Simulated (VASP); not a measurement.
# SiB in VASP: notebook

SiB is run at these levels: PBE; tasks: relaxation of cell and atoms.

Everything below comes from runs of VASP 6.6.1. Logs are shortened: lines on timing, memory, paths and dates and some standing lists are left out, and cuts for length are marked.

## 1. The cell of the first run

It takes space group Pmmn (No. 59, orthorhombic). The conventional cell has a = 3.589 Å, b = 3.793 Å, c = 4.158 Å, α = 90.00°, β = 90.00°, γ = 90.00°. Si (site symmetry mm2) has 2 B at 2.00 to 2.16 Å and 4 Si at 2.61 Å within 2.7 Å. Within 2.7 Å of B (site symmetry mm2) lie 2 Si at 2.00 to 2.16 Å and 4 B at 2.62 Å.

The cell was generated, and may not be a known phase.

## 2. Relaxation of cell and atoms, PBE

File INCAR:

```
SYSTEM = SiB
ALGO = Normal
EDIFF = 1E-7
EDIFFG = -0.08
ENCUT = 500
GGA = PE
GGA_COMPAT = .FALSE.
IBRION = 2
ISIF = 3
ISMEAR = 0
LASPH = .TRUE.
LCHARG = .FALSE.
LREAL = .FALSE.
LWAVE = .FALSE.
NELM = 120
NELMIN = 4
NSW = 36
PREC = Accurate
SIGMA = 0.2
```

File KPOINTS:

```
k-points
0
G
  6 5 5
  0 0 0
```

File POSCAR:

```
SiB
1.0
    3.5894777600      0.0000000000      0.0000000000
    0.0000000000      3.7930797700      0.0000000000
    0.0000000000      0.0000000000      4.1577669300
Si B
2 2
Direct
    0.0000000000      0.0000000000      0.5033565900
    0.5000000000      0.5000000000      0.4966434100
    0.0000000000      0.0000000000      0.0218721700
    0.5000000000      0.5000000000      0.9781278300
```

Potentials or basis: VASP PAW PBE potentials, release 64 (Si, B).

Run with:

```bash
> cat potpaw_PBE.64/Si/POTCAR potpaw_PBE.64/B/POTCAR > POTCAR
> mpirun -np 1 vasp_std > vasp.out
```

OUTCAR:

```text
SYSTEM = SiB
   EDIFF = 1E-7
   EDIFFG = -0.08
   ENCUT = 500
   GGA = PE
   IBRION = 2
   ISIF = 3
   ISMEAR = 0
   LASPH = .TRUE.
   LREAL = .FALSE.
   NELM = 120
   NELMIN = 4
   NSW = 36
   PREC = Accurate

 ion  position               nearest neighbor table
   1  0.000  0.000  0.503-   3 2.00   3 2.16   2 2.61   2 2.61   2 2.61   2 2.61
   2  0.500  0.500  0.497-   4 2.00   4 2.16   1 2.61   1 2.61   1 2.61   1 2.61
   3  0.000  0.000  0.022-   1 2.00   1 2.16
   4  0.500  0.500  0.978-   2 2.00   2 2.16

  LATTYP: Found a simple orthorhombic cell.
 ALAT       =     3.5894777600
 B/A-ratio  =     1.0567219032
 C/A-ratio  =     1.1583208500

  Lattice vectors:

 A1 = (   3.5894777600,   0.0000000000,   0.0000000000)
 A2 = (   0.0000000000,   3.7930797700,   0.0000000000)
 A3 = (   0.0000000000,   0.0000000000,   4.1577669300)

Analysis of symmetry for initial positions (statically):
=====================================================================
 Subroutine PRICEL returns:
 Original cell was already a primitive cell.

 Routine SETGRP: Setting up the symmetry group for a
 simple orthorhombic supercell.

 Subroutine GETGRP returns: Found  8 space group operations
 (whereof  4 operations were pure point group operations)
 out of a pool of  8 trial point group operations.

The static configuration has the point symmetry C_2v.
 The point group associated with its full space group is D_2h.

Analysis of symmetry for dynamics (positions and initial velocities):
=====================================================================
 Subroutine PRICEL returns:
 Original cell was already a primitive cell.

 Routine SETGRP: Setting up the symmetry group for a
 simple orthorhombic supercell.

 Subroutine GETGRP returns: Found  8 space group operations
 (whereof  4 operations were pure point group operations)
 out of a pool of  8 trial point group operations.

The dynamic configuration has the point symmetry C_2v.
 The point group associated with its full space group is D_2h.

 Subroutine INISYM returns: Found  8 space group operations
 (whereof  4 operations are pure point group operations),
 and found     1 'primitive' translations

----------------------------------------------------------------------------------------

                                     Primitive cell

  volume of cell :      56.6087

  direct lattice vectors                    reciprocal lattice vectors
     3.589477760  0.000000000  0.000000000     0.278592059  0.000000000  0.000000000
     0.000000000  3.793079770  0.000000000     0.000000000  0.263638009  0.000000000
     0.000000000  0.000000000  4.157766930     0.000000000  0.000000000  0.240513722

  length of vectors
     3.589477760  3.793079770  4.157766930     0.278592059  0.263638009  0.240513722

  position of ions in fractional coordinates (direct lattice)
     0.000000000  0.000000000  0.503356590
     0.500000000  0.500000000  0.496643410
     0.000000000  0.000000000  0.021872170
     0.500000000  0.500000000  0.978127830

  ion indices of the primitive-cell ions
   primitive index   ion index
                 1           1
                 2           2
                 3           3
                 4           4

----------------------------------------------------------------------------------------

 KPOINTS: k-points

Automatic generation of k-mesh.
 Grid dimensions read from file:
 generate k-points for:    6    5    5

 Generating k-lattice:

  Cartesian coordinates                     Fractional coordinates (reciprocal lattice)
     0.046432010  0.000000000  0.000000000     0.166666667  0.000000000  0.000000000
     0.000000000  0.052727602  0.000000000     0.000000000  0.200000000  0.000000000
     0.000000000  0.000000000  0.048102744     0.000000000  0.000000000  0.200000000

  Length of vectors
     0.046432010  0.052727602  0.048102744

  Shift w.r.t. Gamma in fractional coordinates (k-lattice)
     0.000000000  0.000000000  0.000000000

 Subroutine IBZKPT returns following result:
 ===========================================

 Found     36 irreducible k-points:

 Following reciprocal coordinates:
            Coordinates               Weight
  0.000000  0.000000  0.000000      1.000000
  0.166667  0.000000  0.000000      2.000000
  0.333333  0.000000  0.000000      2.000000
  0.500000  0.000000  0.000000      1.000000
  0.000000  0.200000  0.000000      2.000000
  0.166667  0.200000  0.000000      4.000000
[... 16 lines left out ...]
  0.333333  0.400000  0.200000      8.000000
  0.500000  0.400000  0.200000      4.000000
 [... further k-points ...]
   k-points           NKPTS =     36   k-points in BZ     NKDIM =     36   number of bands    NBANDS=     11
   number of dos      NEDOS =    301   number of ions     NIONS =      4
   total plane-waves  NPLWV =  23520
   dimension x,y,z NGX =    28 NGY =   28 NGZ =   30
   dimension x,y,z NGXF=    56 NGYF=   56 NGZF=   60
   ions per type =               2   2
   NGX,Y,Z   is equivalent  to a cutoff of  12.97, 12.27, 12.00 a.u.
   NGXF,Y,Z  is equivalent  to a cutoff of  25.94, 24.54, 23.99 a.u.
 SYSTEM =  SiB
   PREC   = accura    normal or accurate (medium, high low for compatibility)
   ISTART =      0    job   : 0-new  1-cont  2-samecut
   ICHARG =      2    charge: 1-file 2-atom 10-const
   ISPIN  =      1    spin polarized calculation?
   LNONCOLLINEAR =      F non collinear calculations
   LSORBIT =      F    spin-orbit coupling
   LASPH  =      T    aspherical Exc in radial PAW
   ENCUT  =  500.0 eV  36.75 Ry    6.06 a.u.   6.54  6.92  7.58*2*pi/ulx,y,z
   NELM   =    120;   NELMIN=  4; NELMDL= -5     # of ELM steps
   EDIFF  = 0.1E-06   stopping-criterion for ELM
   LREAL  =      F    real-space projection
   EDIFFG = -.8E-01   stopping-criterion for IOM
   NSW    =     36    number of steps for IOM
   IBRION =      2    ionic relax: 0-MD 1-quasi-New 2-CG
   NFREE  =      1    steps in history (QN), initial steepest desc. (CG)
   ISIF   =      3    stress and relaxation
   ISYM   =      2    0-nonsym 1-usesym 2-fastsym
   POTIM  = 0.5000    time-step for ionic-motion
   TEBEG  =    0.0;   TEEND  =   0.0 temperature during run
   PSTRESS=    0.0 pullay stress
   NELECT =      14.0000    total number of electrons
   NUPDOWN=      -1.0000    fix difference up-down
   EMIN   =  10.00;   EMAX   =-10.00  energy-range for DOS
   EFERMI =   0.00;   METHOD = LEGACY
   ISMEAR =     0;   SIGMA  =   0.20  broadening in eV -4-tet -1-fermi 0-gaus
   EFERMI_NEDOS =   21; number of points for ismear=-14 and -15
   IALGO  =     38    algorithm
   IMIX   =      4    mixing-type and parameters
     AMIX     =   0.40;   BMIX     =  1.00
     AMIX_MAG =   1.60;   BMIX_MAG =  1.00
  volume/ion in A,a.u.               =      14.15        95.50
  Fermi-wavevector in a.u.,A,eV,Ry     =   1.027598  1.941878 14.367163  1.055957
  Thomas-Fermi vector in A             =   2.161551
   LORBIT       =      0    0 simple, 1 ext, 2 COOP (PROOUT), +10 PAW based schemes
   GGA     = PE    functional components
   LHFCALC =     F    Hartree Fock is set to
   AEXX    =    0.0000 exact exchange contribution
   IVDW    =     0    specifies the selected vdW correction
   LEPSILON=     F    determine dielectric tensor
   LRPA    =     F    only Hartree local field effects (RPA)
 conjugate gradient relaxation of ions
 non-spin polarized calculation
 Gauss-broadening in eV      SIGMA  =   0.20
  energy-cutoff  :      500.00
  volume of cell :       56.61
 maximum number of plane-waves:      1453
 NGX is ok and might be reduce to    28

--------------------------------------- Ionic step        1  -------------------------------------------

 number of electron      13.9999999 magnetization

 Free energy of the ion-electron system (eV)
  ---------------------------------------------------
  ext. energy  EPLUGINS =         0.00000000
  ---------------------------------------------------
  free energy    TOTEN  =       -19.30793704 eV

  energy without entropy =      -19.28477649  energy(sigma->0) =      -19.29635677

------------------------ aborting loop because EDIFF is reached ----------------------------------------

  FORCE on cell =-STRESS in cart. coord.  units (eV):
  Direction    XX          YY          ZZ          XY          YZ          ZX
  --------------------------------------------------------------------------------------
  -------------------------------------------------------------------------------------
  Total       -4.6786562     -4.8751700     -2.4826753      0.0000000      0.0000000      0.0000000
  in kB     -132.4183995   -137.9802602    -70.2663052      0.0000000      0.0000000      0.0000000
  external PRESSURE =    -113.5549883 kB  Pullay stress =       0.0000000 kB
[... 175 lines left out ...]
  energy  without entropy=      -19.8123714716  energy(sigma->0) =      -19.82426311

--------------------------------------- Ionic step        6  -------------------------------------------

 number of electron      14.0000001 magnetization

 Free energy of the ion-electron system (eV)
  ---------------------------------------------------
  ext. energy  EPLUGINS =         0.00000000
  ---------------------------------------------------
  free energy    TOTEN  =       -19.83713359 eV

  energy without entropy =      -19.81345261  energy(sigma->0) =      -19.82529310

 E-fermi :   7.1420     XC(G=0): -10.9961

 val. band max:        7.0891544080   @ k =   0.0000   0.2000   0.4000
 cond. band min:       7.1827909516   @ k =   0.0000   0.4000   0.2000
 fundamental gap:      0.0936365436
 Fermi energy:         7.1419800292

 k-point     1 :       0.0000    0.0000    0.0000
  band No.  band energies     occupation
      1      -6.4065      2.00000
      2       1.0770      2.00000
      3       2.0844      2.00000
      4       3.7284      2.00000
      5       3.7667      2.00000
      6       4.7265      2.00000
      7       7.0856      1.30972
      8       9.5275      0.00000
      9       9.7602      0.00000
     10      10.6344      0.00000
     11      13.6492      0.00000
[... 309 lines left out ...]
 k-point    24 :       0.5000    0.4000    0.2000
  band No.  band energies     occupation
      1      -1.5378      2.00000
      2      -1.5378      2.00000
      3       1.3278      2.00000
      4       1.3278      2.00000
      5       2.8027      2.00000
      6       2.8027      2.00000
      7       5.9218      2.00000
      8       5.9218      2.00000
      9       9.0757      0.00000
     10       9.0757      0.00000
     11      13.7137      0.00000

 [... further k-points ...]

------------------------ aborting loop because EDIFF is reached ----------------------------------------

  FORCE on cell =-STRESS in cart. coord.  units (eV):
  Direction    XX          YY          ZZ          XY          YZ          ZX
  --------------------------------------------------------------------------------------
  -------------------------------------------------------------------------------------
  Total        0.1066389     -0.0071267      0.1220353      0.0000000      0.0000000      0.0000000
  in kB        3.5793176     -0.2392079      4.0960947      0.0000000      0.0000000      0.0000000
  external PRESSURE =       2.4787348 kB  Pullay stress =       0.0000000 kB
[... 19 lines left out ...]
  FREE ENERGIE OF THE ION-ELECTRON SYSTEM (eV)
  ---------------------------------------------------
  free  energy   TOTEN  =       -19.8371335900 eV

  energy  without entropy=      -19.8134526135  energy(sigma->0) =      -19.82529310

 reached required accuracy - stopping structural energy minimisation
```

It took 97 s on 1 thread of Intel Xeon 8481C, shared host; peak memory 0.16 GiB.

What came out:

```
Free energy                           : -19.8371 eV
Relaxed volume                        : 11.93 Å³/atom
Relaxed cell                          : a = 3.323 Å, b = 3.502 Å, c = 4.101 Å, α = 90.00°, β = 90.00°, γ = 90.00°
Space group after relaxing (to 0.1 Å) : Pmmn (No. 59)
Energy gained by relaxing             : 132.3 meV/atom
Ionic steps                           : 6
Pressure after relaxing               : 0.2 GPa
Largest force after relaxing          : 0.058 eV/Å
Band gap on the k mesh                : zero (bands 7 and 8 overlap by 4.41 eV)
```

Forces in eV/Å, atoms in the order of the input:
```
Si   0.000  0.000 -0.020
Si   0.000  0.000  0.020
B    0.000  0.000 -0.058
B    0.000  0.000  0.058
```

Step by step:
```
step  energy change (eV)  largest force (eV/Å)  pressure (GPa)  volume (Å³)
   1              0.0000                1.2436          -11.36        56.61
   2             -0.4734                0.4790            0.11        48.77
   3             -0.4735                0.4430           -0.25        48.92
   4             -0.5200                0.0578            0.03        47.43
   5             -0.5282                0.1097           -0.27        47.87
   6             -0.5292                0.0581            0.25        47.73
```

Final structure:
```cif
data_structure
_symmetry_space_group_name_H-M 'P 1'
_symmetry_Int_Tables_number 1
_cell_length_a 3.3231
_cell_length_b 3.5024
_cell_length_c 4.1013
_cell_angle_alpha 90.000
_cell_angle_beta 90.000
_cell_angle_gamma 90.000
_cell_volume 47.73
loop_
_atom_site_label
_atom_site_type_symbol
_atom_site_fract_x
_atom_site_fract_y
_atom_site_fract_z
_atom_site_occupancy
Si1 Si 0.00000 0.00000 0.51106 1
Si2 Si 0.50000 0.50000 0.48894 1
B1 B 0.00000 0.00000 0.00933 1
B2 B 0.50000 0.50000 0.99067 1
```

Caveat: the volume moved by over 15 % at a fixed basis, so the end points are rough; the relaxation stopped at a loose force limit of 0.08 eV/Å, so its end isn't a converged minimum.

[end of part 1 of 2]

The gap in the log of VASP goes by the Fermi energy; the results here count the filled bands.